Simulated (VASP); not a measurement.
# Li in VASP: single point with PBE+D3(BJ)

Aim: the single point of Li with PBE+D3(BJ).

Program: VASP 6.6.1. These are calculated values, not measurements. Logs are shortened: lines on timing, memory, paths and dates and some standing lists are left out, and cuts for length are marked.

## (1) The cell of the first run

The cell holds a slab with vacuum, 27 atoms: a = 8.639 Å, b = 8.639 Å, c = 23.221 Å, α = 90.00°, β = 90.00°, γ = 109.47°.

## (2) Single point, PBE+D3(BJ)

Input file INCAR:

```
SYSTEM = Li
PREC = Accurate
ENCUT = 520
EDIFF = 1E-7
ISMEAR = 0
SIGMA = 0.1
LREAL = Auto
LASPH = .TRUE.
NELM = 100
ALGO = Normal
ISIF = 2
LWAVE = .FALSE.
LCHARG = .FALSE.
LDIPOL = .TRUE.
IDIPOL = 3
DIPOL = 0.5 0.5 0.444
GGA = PE
IVDW = 12
NBANDS = 60
```

Input file KPOINTS:

```
Automatic mesh
0
G
  3 3 1
  0 0 0
```

Input file POSCAR:

```
Li
1.0
    8.6387373980      0.0000000000      0.0000000000
   -2.8795791327      8.1446797267      0.0000000000
    0.0000000000      0.0000000000     23.2210330327
Li
27
Direct
    0.1666666667      0.1666666667      0.3445152499
    0.1666666667      0.5000000000      0.3445152499
    0.1666666667      0.8333333333      0.3445152499
    0.5000000000      0.1666666667      0.3445152499
    0.5000000000      0.5000000000      0.3445152499
    0.5000000000      0.8333333333      0.3445152499
    0.8333333333      0.1666666667      0.3445152499
    0.8333333333      0.5000000000      0.3445152499
    0.8333333333      0.8333333333      0.3445152499
    0.3306882460      0.3370972707      0.4427102090
    0.3344958707      0.6726807369      0.4439887872
    0.3253322704      0.0007568150      0.4438220326
    0.6689692430      0.3430753609      0.4410928822
    0.6634589453      0.6714073397      0.4443208107
    0.6591535869      0.0018739572      0.4461189024
   -0.0071685656      0.3305933430      0.4414076915
    0.0012694994      0.6716992312      0.4462746678
   -0.0034807342      0.0018048155      0.4442721258
    0.4920868756      0.5103502113      0.5430463985
    0.4905381183      0.8468524745      0.5510859959
    0.5073108424      0.1899002214      0.5366883189
    0.8259693385      0.5040111533      0.5445533954
    0.8293484694      0.8375260514      0.5433222351
    0.8325546869      0.1711162124      0.5445435684
    0.1518567402      0.4857228773      0.5375182966
    0.1684033389      0.8287910202      0.5513518159
    0.1669410506      0.1647982016      0.5427448653
```

Potentials or basis: VASP PAW PBE potentials, release 64 (Li_sv).

Launch:

```sh
$ cat potpaw_PBE.64/Li_sv/POTCAR > POTCAR
$ mpirun -np 1 vasp_std > vasp.out
```

OUTCAR:

```text
SYSTEM = Li
   PREC = Accurate
   ENCUT = 520
   EDIFF = 1E-7
   ISMEAR = 0
   LREAL = Auto
   LASPH = .TRUE.
   NELM = 100
   ISIF = 2
   GGA = PE
   IVDW = 12
 IVDW          = 12

 ion  position               nearest neighbor table
   1  0.167  0.167  0.345-
   2  0.167  0.500  0.345-
   3  0.167  0.833  0.345-
   4  0.500  0.167  0.345-
   5  0.500  0.500  0.345-
   6  0.500  0.833  0.345-
[... 19 lines left out ...]
  26  0.168  0.829  0.551-
  27  0.167  0.165  0.543-

  LATTYP: Found a base centered orthorhombic cell.
 ALAT       =     9.9751547244
 B/A-ratio  =     1.4142135624
 C/A-ratio  =     2.3278870027

  Lattice vectors:

 A1 = (   8.6387373980,   0.0000000000,   0.0000000000)
 A2 = (  -2.8795791327,   8.1446797267,   0.0000000000)
 A3 = (   0.0000000000,   0.0000000000,  23.2210330327)

Analysis of symmetry for initial positions (statically):
=====================================================================
 Subroutine PRICEL returns:
 Original cell was already a primitive cell.

 Routine SETGRP: Setting up the symmetry group for a
 base centered orthorhombic supercell.

 Subroutine GETGRP returns: Found  1 space group operations
 (whereof  1 operations were pure point group operations)
 out of a pool of  8 trial point group operations.

The static configuration has the point symmetry C_1 .

Analysis of symmetry for dynamics (positions and initial velocities):
=====================================================================
 Subroutine PRICEL returns:
 Original cell was already a primitive cell.

 Routine SETGRP: Setting up the symmetry group for a
 base centered orthorhombic supercell.

 Subroutine GETGRP returns: Found  1 space group operations
 (whereof  1 operations were pure point group operations)
 out of a pool of  8 trial point group operations.

The dynamic configuration has the point symmetry C_1 .

 Subroutine INISYM returns: Found  1 space group operations
 (whereof  1 operations are pure point group operations),
 and found     1 'primitive' translations

----------------------------------------------------------------------------------------

                                     Primitive cell

  volume of cell :    1633.8261

  direct lattice vectors                    reciprocal lattice vectors
     8.638737398  0.000000000  0.000000000     0.115757657  0.040926512  0.000000000
    -2.879579133  8.144679727  0.000000000     0.000000000  0.122779536  0.000000000
     0.000000000  0.000000000 23.221033033     0.000000000  0.000000000  0.043064406

  length of vectors
     8.638737398  8.638737398 23.221033033     0.122779536  0.122779536  0.043064406

  position of ions in fractional coordinates (direct lattice)
     0.166666667  0.166666667  0.344515250
     0.166666667  0.500000000  0.344515250
     0.166666667  0.833333333  0.344515250
     0.500000000  0.166666667  0.344515250
     0.500000000  0.500000000  0.344515250
     0.500000000  0.833333333  0.344515250
[... 19 lines left out ...]
     0.168403339  0.828791020  0.551351816
     0.166941051  0.164798202  0.542744865

  ion indices of the primitive-cell ions
   primitive index   ion index
                 1           1
                 2           2
                 3           3
                 4           4
                 5           5
                 6           6
[... 19 lines left out ...]
                26          26
                27          27

----------------------------------------------------------------------------------------

 KPOINTS: Automatic mesh

Automatic generation of k-mesh.
 Grid dimensions read from file:
 generate k-points for:    3    3    1

 Generating k-lattice:

  Cartesian coordinates                     Fractional coordinates (reciprocal lattice)
     0.038585886  0.013642171  0.000000000     0.333333333 -0.000000000  0.000000000
     0.000000000  0.040926512  0.000000000     0.000000000  0.333333333  0.000000000
     0.000000000  0.000000000  0.043064406     0.000000000  0.000000000  1.000000000

  Length of vectors
     0.040926512  0.040926512  0.043064406

  Shift w.r.t. Gamma in fractional coordinates (k-lattice)
     0.000000000  0.000000000  0.000000000

 Subroutine IBZKPT returns following result:
 ===========================================

 Found      5 irreducible k-points:

 Following reciprocal coordinates:
            Coordinates               Weight
  0.000000  0.000000  0.000000      1.000000
  0.333333 -0.000000  0.000000      2.000000
  0.000000  0.333333  0.000000      2.000000
  0.333333  0.333333  0.000000      2.000000
 -0.333333  0.333333  0.000000      2.000000
   k-points           NKPTS =      5   k-points in BZ     NKDIM =      5   number of bands    NBANDS=     60
   number of dos      NEDOS =    301   number of ions     NIONS =     27
   total plane-waves  NPLWV = 737280
   dimension x,y,z NGX =    64 NGY =   64 NGZ =  180
   dimension x,y,z NGXF=   128 NGYF=  128 NGZF=  360
   ions per type =              27
   NGX,Y,Z   is equivalent  to a cutoff of  12.32, 12.32, 12.89 a.u.
   NGXF,Y,Z  is equivalent  to a cutoff of  24.63, 24.63, 25.77 a.u.
 SYSTEM =  Li
   PREC   = accura    normal or accurate (medium, high low for compatibility)
   ISTART =      0    job   : 0-new  1-cont  2-samecut
   ICHARG =      2    charge: 1-file 2-atom 10-const
   ISPIN  =      1    spin polarized calculation?
   LNONCOLLINEAR =      F non collinear calculations
   LSORBIT =      F    spin-orbit coupling
   LASPH  =      T    aspherical Exc in radial PAW
   ENCUT  =  520.0 eV  38.22 Ry    6.18 a.u.  16.06 16.06 43.18*2*pi/ulx,y,z
   NELM   =    100;   NELMIN=  2; NELMDL= -5     # of ELM steps
   EDIFF  = 0.1E-06   stopping-criterion for ELM
   LREAL  =      T    real-space projection
   EDIFFG = 0.1E-05   stopping-criterion for IOM
   NSW    =      0    number of steps for IOM
   IBRION =     -1    ionic relax: 0-MD 1-quasi-New 2-CG
   NFREE  =      0    steps in history (QN), initial steepest desc. (CG)
   ISIF   =      2    stress and relaxation
   ISYM   =      2    0-nonsym 1-usesym 2-fastsym
   POTIM  = 0.5000    time-step for ionic-motion
   TEBEG  =    0.0;   TEEND  =   0.0 temperature during run
   PSTRESS=    0.0 pullay stress
   NELECT =      81.0000    total number of electrons
   NUPDOWN=      -1.0000    fix difference up-down
   EMIN   =  10.00;   EMAX   =-10.00  energy-range for DOS
   EFERMI =   0.00;   METHOD = LEGACY
   ISMEAR =     0;   SIGMA  =   0.10  broadening in eV -4-tet -1-fermi 0-gaus
   EFERMI_NEDOS =   21; number of points for ismear=-14 and -15
   IALGO  =     38    algorithm
   IMIX   =      4    mixing-type and parameters
     AMIX     =   0.40;   BMIX     =  1.00
     AMIX_MAG =   1.60;   BMIX_MAG =  1.00
  volume/ion in A,a.u.               =      60.51       408.36
  Fermi-wavevector in a.u.,A,eV,Ry     =   0.601406  1.136493  4.921083  0.361689
  Thomas-Fermi vector in A             =   1.653628
   LORBIT       =      0    0 simple, 1 ext, 2 COOP (PROOUT), +10 PAW based schemes
   GGA     = PE    functional components
   LHFCALC =     F    Hartree Fock is set to
   AEXX    =    0.0000 exact exchange contribution
   IVDW    =    12    specifies the selected vdW correction
   LEPSILON=     F    determine dielectric tensor
   LRPA    =     F    only Hartree local field effects (RPA)
 non-spin polarized calculation
 Gauss-broadening in eV      SIGMA  =   0.10
  energy-cutoff  :      520.00
  volume of cell :     1633.83
 maximum number of plane-waves:     44038
   NGX = 33   NGY = 33   NGZ = 87

 dipolmoment           0.000000      0.000000      0.001353 electrons x Angstroem

 number of electron      81.0000010 magnetization

 dipolmoment           0.000000      0.000000     -0.001114 electrons x Angstroem

 Free energy of the ion-electron system (eV)
  ---------------------------------------------------
  ext. energy  EPLUGINS =         0.00000000
  ---------------------------------------------------
  free energy    TOTEN  =       -46.55230779 eV

  energy without entropy =      -46.44773346  energy(sigma->0) =      -46.50002063

 E-fermi :  -1.9171     XC(G=0):  -2.9614

 val. band max:       -1.9223754526   @ k =   0.3333   0.3333   0.0000
 cond. band min:      -1.9160179438   @ k =   0.3333   0.3333   0.0000
 fundamental gap:      0.0063575089
 Fermi energy:        -1.9171343063

 k-point     1 :       0.0000    0.0000    0.0000
  band No.  band energies     occupation
      1     -48.9229      2.00000
      2     -48.9118      2.00000
      3     -48.7834      2.00000
      4     -48.7702      2.00000
      5     -48.7698      2.00000
      6     -48.7663      2.00000
[... 44 lines left out ...]
     51      -0.2078      0.00000
     52      -0.0702      0.00000

 k-point     2 :       0.3333   -0.0000    0.0000
  band No.  band energies     occupation
      1     -48.9229      2.00000
      2     -48.9118      2.00000
      3     -48.7832      2.00000
      4     -48.7699      2.00000
      5     -48.7698      2.00000
      6     -48.7668      2.00000
[... 44 lines left out ...]
     51      -0.7219      0.00000
     52      -0.7059      0.00000

 k-point     3 :       0.0000    0.3333    0.0000
  band No.  band energies     occupation
      1     -48.9229      2.00000
      2     -48.9118      2.00000
      3     -48.7833      2.00000
      4     -48.7700      2.00000
      5     -48.7690      2.00000
      6     -48.7667      2.00000
[... 44 lines left out ...]
     51      -0.7271      0.00000
     52      -0.7064      0.00000

 k-point     4 :       0.3333    0.3333    0.0000
  band No.  band energies     occupation
      1     -48.9229      2.00000
      2     -48.9118      2.00000
      3     -48.7830      2.00000
      4     -48.7697      2.00000
      5     -48.7690      2.00000
      6     -48.7670      2.00000
[... 44 lines left out ...]
     51      -0.7981      0.00000
     52      -0.7830      0.00000

 k-point     5 :      -0.3333    0.3333    0.0000
  band No.  band energies     occupation
      1     -48.9229      2.00000
      2     -48.9118      2.00000
      3     -48.7830      2.00000
      4     -48.7698      2.00000
      5     -48.7693      2.00000
      6     -48.7663      2.00000
[... 44 lines left out ...]
     51      -0.7798      0.00000
     52      -0.7626      0.00000
 [bands above 52 left out]

------------------------ aborting loop because EDIFF is reached ----------------------------------------

 vacuum level on the upper side and lower side of the slab       (xc-potential included)        -0.076        -0.076

 Edisp (eV)   -3.53450

 E8    (eV) :    -1.5401

  FORCE on cell =-STRESS in cart. coord.  units (eV):
  Direction    XX          YY          ZZ          XY          YZ          ZX
  --------------------------------------------------------------------------------------
  -------------------------------------------------------------------------------------
  Total       2.12579     1.89544    -0.70775    -0.15132    -0.01885     0.00648
  in kB       2.08461     1.85873    -0.69404    -0.14839    -0.01848     0.00635
  external pressure =        1.08 kB  Pullay stress =        0.00 kB

 VOLUME and BASIS-vectors are now :
 -----------------------------------------------------------------------------
  energy-cutoff  :      520.00
  volume of cell :     1633.83
      direct lattice vectors                 reciprocal lattice vectors
     8.638737398  0.000000000  0.000000000     0.115757657  0.040926512  0.000000000
    -2.879579133  8.144679727  0.000000000     0.000000000  0.122779536  0.000000000
     0.000000000  0.000000000 23.221033033     0.000000000  0.000000000  0.043064406

 POSITION                                       TOTAL-FORCE (eV/Angst)
 -----------------------------------------------------------------------------------
      0.95986      1.35745      8.00000        -0.003785     -0.008993     -0.018280
      0.00000      4.07234      8.00000        -0.002045      0.016894      0.024690
     -0.95986      6.78723      8.00000        -0.004226     -0.008914     -0.005794
      3.83944      1.35745      8.00000         0.003685     -0.010199      0.025335
      2.87958      4.07234      8.00000         0.004487      0.014772     -0.023128
      1.91972      6.78723      8.00000         0.000144      0.007388     -0.004171
[... 19 lines left out ...]
     -0.93178      6.75024     12.80296        -0.143403     -0.004814     -0.108401
      0.96761      1.34223     12.60310         0.032363     -0.058280      0.010625
 -----------------------------------------------------------------------------------
    total drift:                               -0.002699     -0.006939      0.015684

  FREE ENERGIE OF THE ION-ELECTRON SYSTEM (eV)
  ---------------------------------------------------
  free  energy   TOTEN  =       -50.0868046827 eV

  energy  without entropy=      -49.9822303521  energy(sigma->0) =      -50.03451752

 vacuum level on the upper side and lower side of the slab         1.379         1.380
```

Run time: 34 min. Hardware: 1 thread of AMD EPYC 7R13 (Zen 3), shared host; peak memory 1.3 GiB.

Results:

```
Free energy                : -50.0868 eV
Largest force              : 0.180 eV/Å
Band gap on the k mesh     : zero (an odd number of electrons rules out a gap without spin polarisation)
Dispersion energy per atom : -0.131 eV
```

Forces in eV/Å, atoms in the order of the input:
```
Li  -0.004 -0.009 -0.018
Li  -0.002  0.017  0.025
Li  -0.004 -0.009 -0.006
Li   0.004 -0.010  0.025
Li   0.004  0.015 -0.023
Li   0.000  0.007 -0.004
Li  -0.028 -0.041 -0.027
Li   0.030  0.045 -0.033
Li  -0.002 -0.004  0.034
Li  -0.002 -0.002  0.000
Li  -0.008  0.004  0.064
Li   0.009 -0.003  0.063
Li   0.003  0.005  0.017
Li   0.028 -0.008 -0.007
Li   0.007  0.011 -0.015
Li   0.000 -0.007  0.010
Li  -0.012 -0.015 -0.014
Li  -0.031  0.006 -0.006
Li  -0.034  0.065  0.011
Li   0.145  0.003 -0.106
Li  -0.027 -0.130  0.072
Li   0.004  0.006 -0.018
Li  -0.001  0.000  0.005
Li   0.004 -0.005 -0.017
Li   0.026  0.122  0.062
Li  -0.143 -0.005 -0.108
Li   0.032 -0.058  0.011
```

Caveat: the cutoff is under 1.25 times the usual one of these potentials, so pressure, stress and relaxed cells hold a basis-set (Pulay) error.
